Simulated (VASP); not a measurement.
# Ca3GdCu (I4mm) in VASP: single point with PBE

Aim: the single point of Ca3GdCu with PBE.

Everything below comes from runs of VASP 6.6.1. Logs are shortened: lines on timing, memory, paths and dates and some standing lists are left out, and cuts for length are marked.

## 1. The cell of the first run

It takes space group I4mm (No. 107, tetragonal). Conventional cell: a = 4.475 Å, b = 4.475 Å, c = 11.443 Å, α = 90.00°, β = 90.00°, γ = 90.00°. Within 4.6 Å of Gd (site symmetry 4mm) lie 5 Cu at 3.37 to 4.55 Å and 13 Ca at 3.45 to 4.35 Å and 4 Gd at 4.47 Å. Cu (site symmetry 4mm) has 5 Ca at 2.54 to 2.80 Å and 4 Gd at 3.37 Å within 3.4 Å. Within 3.7 Å of Ca (site symmetry 2mm) lie 6 Ca at 2.69 to 3.16 Å and 2 Cu at 2.80 Å and 4 Gd at 3.63 Å. Ca (site symmetry 4mm) has 1 Cu at 2.54 Å and 4 Ca at 2.69 Å within 3.3 Å.

## 2. Single point, PBE, collinear spin, ferromagnetic start

INCAR

```
SYSTEM = Ca3GdCu
PREC = Accurate
ENCUT = 520
EDIFF = 1E-6
ISMEAR = -1
SIGMA = 0.0513
LREAL = .False.
LASPH = .True.
NELM = 150
ALGO = Normal
ISIF = 2
LWAVE = .False.
LCHARG = .False.
ISPIN = 2
MAGMOM = 8.04 0.02 0.12 0.12 0.16
LORBIT = 11
LMAXMIX = 6
GGA = PE
NBANDS = 42
```

KPOINTS

```
Automatic mesh
0
Gamma
  6 6 6
  0 0 0
```

POSCAR

```
Ca3GdCu
1.0
    0.0000000000      4.4747959800      0.0000000000
    4.4747959800      0.0000000000      0.0000000000
    2.2373974900      2.2373974900     -5.7212529400
Gd Cu Ca
1 1 3
Direct
    0.1160900000      0.1160900000      0.7678200000
    0.5141000000      0.5141000000      0.9718000000
    0.8662700000      0.3662700000      0.2674600000
    0.3662700000      0.8662700000      0.2674600000
    0.7359000000      0.7359000000      0.5282000000
```

Potentials or basis: VASP PAW PBE potentials, release 64 (Gd, Cu, Ca_sv).

The run is started by

```bash
> cat potpaw_PBE.64/Gd/POTCAR potpaw_PBE.64/Cu/POTCAR potpaw_PBE.64/Ca_sv/POTCAR > POTCAR
> mpirun -np 1 vasp_std > vasp.out
```

OUTCAR:

```text
SYSTEM = Ca3GdCu
   PREC = Accurate
   ENCUT = 520
   EDIFF = 1E-6
   ISMEAR = -1
   LREAL = .False.
   LASPH = .True.
   NELM = 150
   ISIF = 2
   ISPIN = 2
   LORBIT = 11
   GGA = PE

 ion  position               nearest neighbor table
   1  0.116  0.116  0.768-
   2  0.514  0.514  0.972-   5 2.54   4 2.80   3 2.80   4 2.80   3 2.80
   3  0.866  0.366  0.267-   5 2.69   5 2.69   2 2.80   2 2.80   4 3.16   4 3.16   4 3.16   4 3.16

   4  0.366  0.866  0.267-   5 2.69   5 2.69   2 2.80   2 2.80   3 3.16   3 3.16   3 3.16   3 3.16

   5  0.736  0.736  0.528-   2 2.54   3 2.69   4 2.69   3 2.69   4 2.69

  LATTYP: Found a body centered tetragonal cell.
 ALAT       =     4.4747959800
 C/A-ratio  =     2.5571011351

  Lattice vectors:

 A1 = (  -2.2373974900,   2.2373984900,   5.7212529400)
 A2 = (   2.2373984900,  -2.2373974900,   5.7212529400)
 A3 = (   2.2373974900,   2.2373974900,  -5.7212529400)

Analysis of symmetry for initial positions (statically):
=====================================================================
 Subroutine PRICEL returns:
 Original cell was already a primitive cell.

 Routine SETGRP: Setting up the symmetry group for a
 body centered tetragonal supercell.

 Subroutine GETGRP returns: Found  8 space group operations
 (whereof  8 operations were pure point group operations)
 out of a pool of 16 trial point group operations.

The static configuration has the point symmetry C_4v.

Analysis of symmetry for dynamics (positions and initial velocities):
=====================================================================
 Subroutine PRICEL returns:
 Original cell was already a primitive cell.

 Routine SETGRP: Setting up the symmetry group for a
 body centered tetragonal supercell.

 Subroutine GETGRP returns: Found  8 space group operations
 (whereof  8 operations were pure point group operations)
 out of a pool of 16 trial point group operations.

The dynamic configuration has the point symmetry C_4v.

Analysis of structural, dynamic, and magnetic symmetry:
=====================================================================
 Subroutine PRICEL returns:
 Original cell was already a primitive cell.

 Routine SETGRP: Setting up the symmetry group for a
 body centered tetragonal supercell.

 Subroutine GETGRP returns: Found  8 space group operations
 (whereof  8 operations were pure point group operations)
 out of a pool of 16 trial point group operations.

[... 137 lines left out ...]
 spin polarized calculation
  energy-cutoff  :      520.00
  volume of cell :      114.56
 maximum number of plane-waves:      3113
 NGX is ok and might be reduce to    36

 number of electron      59.0000010 magnetization       8.6330672

 Free energy of the ion-electron system (eV)
  ---------------------------------------------------
  ext. energy  EPLUGINS =         0.00000000
  ---------------------------------------------------
  free energy    TOTEN  =       -16.74742425 eV

  energy without entropy =      -16.69513556  energy(sigma->0) =      -16.72127990

 E-fermi :   4.4726     XC(G=0): -10.1561

 val. band max:        4.4665427956   @ k =   0.3333   0.3333   0.1667
 cond. band min:       4.4743445374   @ k =   0.0000   0.0000   0.1667
 fundamental gap:      0.0078017419
 Fermi energy:         4.4726344210

 spin component 1

 k-point     1 :       0.0000    0.0000    0.0000
  band No.  band energies     occupation
      1     -40.7942      1.00000
      2     -36.6201      1.00000
      3     -36.2269      1.00000
      4     -36.1321      1.00000
      5     -18.3431      1.00000
      6     -18.3431      1.00000
[... 1045 lines left out ...]
     40       6.9022      0.00000
     41       7.2570      0.00000

 [... further k-points ...]

 spin component 2

 k-point     1 :       0.0000    0.0000    0.0000
  band No.  band energies     occupation
      1     -37.5318      1.00000
      2     -36.5023      1.00000
      3     -36.1364      1.00000
      4     -36.0197      1.00000
      5     -18.1664      1.00000
      6     -18.1664      1.00000
[... 1045 lines left out ...]
     40       7.2258      0.00000
     41       7.7599      0.00000

 [... further k-points ...]

 [bands above 41 left out]

------------------------ aborting loop because EDIFF is reached ----------------------------------------

  FORCE on cell =-STRESS in cart. coord.  units (eV):
  Direction    XX          YY          ZZ          XY          YZ          ZX
  --------------------------------------------------------------------------------------
  -------------------------------------------------------------------------------------
  Total       10.6846593     10.6846593     11.1210883      0.0000000      0.0000010      0.0000010
  in kB      149.4285682    149.4285682    155.5321740      0.0000000      0.0000136      0.0000136
  external PRESSURE =     151.4631035 kB  Pullay stress =       0.0000000 kB

 VOLUME and BASIS-vectors are now :
 -----------------------------------------------------------------------------
  energy-cutoff  :      520.00
  volume of cell :      114.56
      direct lattice vectors                 reciprocal lattice vectors
     0.000000000  4.474795980  0.000000000     0.000000000  0.223473876  0.087393425
     4.474795980  0.000000000  0.000000000     0.223473876  0.000000000  0.087393425
     2.237397490  2.237397490 -5.721252940     0.000000000  0.000000000 -0.174786889

 POSITION                                       TOTAL-FORCE (eV/Angst)
 -----------------------------------------------------------------------------------
      2.23740      2.23740     -4.39289        -0.000000     -0.000000     -1.060884
      4.47480      4.47480     -5.55991         0.000000      0.000000      0.042505
      2.23740      4.47480     -1.53021         0.000000      0.000000      1.782337
      4.47480      2.23740     -1.53021         0.000000      0.000000      1.782337
      4.47480      4.47480     -3.02197        -0.000000     -0.000000     -2.546296
 -----------------------------------------------------------------------------------
    total drift:                               -0.000021     -0.000021     -0.000230

  FREE ENERGIE OF THE ION-ELECTRON SYSTEM (eV)
  ---------------------------------------------------
  free  energy   TOTEN  =       -16.7474242496 eV

  energy  without entropy=      -16.6951355577  energy(sigma->0) =      -16.72127990

 total charge

# of ion       s       p       d       f       tot
--------------------------------------------------
    1        2.059   5.587   0.546   6.975  15.167
    2        0.593   0.225   9.166   0.000   9.984
    3        2.116   5.834   0.432   0.000   8.382
    4        2.116   5.834   0.432   0.000   8.382
    5        2.108   5.817   0.572   0.000   8.496
--------------------------------------------------
tot          8.992  23.297  11.149   6.975  50.412

 magnetization (x)

# of ion       s       p       d       f       tot
--------------------------------------------------
    1        0.004  -0.061   0.235   6.830   7.007
    2       -0.008   0.006   0.018   0.000   0.016
    3        0.002   0.017   0.091   0.000   0.110
    4        0.002   0.017   0.091   0.000   0.110
    5        0.006   0.013   0.152   0.000   0.170
--------------------------------------------------
tot          0.006  -0.008   0.586   6.830   7.413
```

OSZICAR:

```text
N       E                     dE             d eps       ncg     rms          rms(c)
DAV:   1     0.562873824942E+03    0.56287E+03   -0.24734E+04  7432   0.524E+03
DAV:   2     0.652297237773E+02   -0.49764E+03   -0.46585E+03  6882   0.717E+02
[... 50 lines left out ...]
DAV:  53    -0.167474364565E+02    0.14518E-05   -0.15606E-06  5054   0.971E-03    0.164E+00
DAV:  54    -0.167474267332E+02    0.97233E-05   -0.15343E-05  6870   0.495E-02    0.133E+00
DAV:  55    -0.167474282921E+02   -0.15589E-05   -0.50368E-06  6558   0.263E-02    0.986E-01
DAV:  56    -0.167474297580E+02   -0.14659E-05   -0.41040E-06  5408   0.187E-02    0.721E-01
DAV:  57    -0.167474237496E+02    0.60084E-05   -0.25165E-05  7334   0.756E-02    0.511E-01
DAV:  58    -0.167474242496E+02   -0.50001E-06   -0.40038E-06  6472   0.207E-02
   1 F= -.16747424E+02 E0= -.16721280E+02  d E =-.522887E-01  mag=     8.6316
```

stdout:

```text
POSCAR found type information on POSCAR GdCuCa
 POSCAR found :  3 types and       5 ions
 scaLAPACK will be used
 LDA part: xc-table for (Slater+PW92), standard interpolation
 POSCAR, INCAR and KPOINTS ok, starting setup
 FFT: planning ... GRIDC
 FFT: planning ... GRID_SOFT
 FFT: planning ... GRID
 WAVECAR not read
 entering main loop
```

It took 30 min on 1 thread of Intel Xeon Platinum 8488C (Sapphire Rapids), shared host; peak memory 0.45 GiB.

Results:

```yaml
Free_energy: -16.7474 eV
Pressure: 15.1 GPa
Largest_force: 2.546 eV/Å
Net_moment: 8.63 μB per cell
Site_moments: Gd +7.01; Cu +0.02; Ca +0.11, +0.17 (each value once) μB
Valence_electrons_inside_the_program's_atomic_spheres: Gd 15.17; Cu 9.98; Ca 8.38, 8.50 (each value once)
```

Forces on the atoms (eV/Å):
```
Gd   0.000  0.000 -1.061
Cu   0.000  0.000  0.043
Ca   0.000  0.000  1.782
Ca   0.000  0.000  1.782
Ca   0.000  0.000 -2.546
```

Stress tensor (GPa, compression positive):
```
14.94  0.00  0.00
 0.00 14.94  0.00
 0.00  0.00 15.55
```

Caveat: the cell stands under pressure; spin-orbit coupling is left out, which moves the levels of the heavy elements; semilocal functionals describe open f shells poorly, which spoils levels, moments and volumes; forces of over 1 eV/Å act on the atoms, so gaps and moduli don't describe the material at rest. The state reached can hang on the start; a lower one may exist.
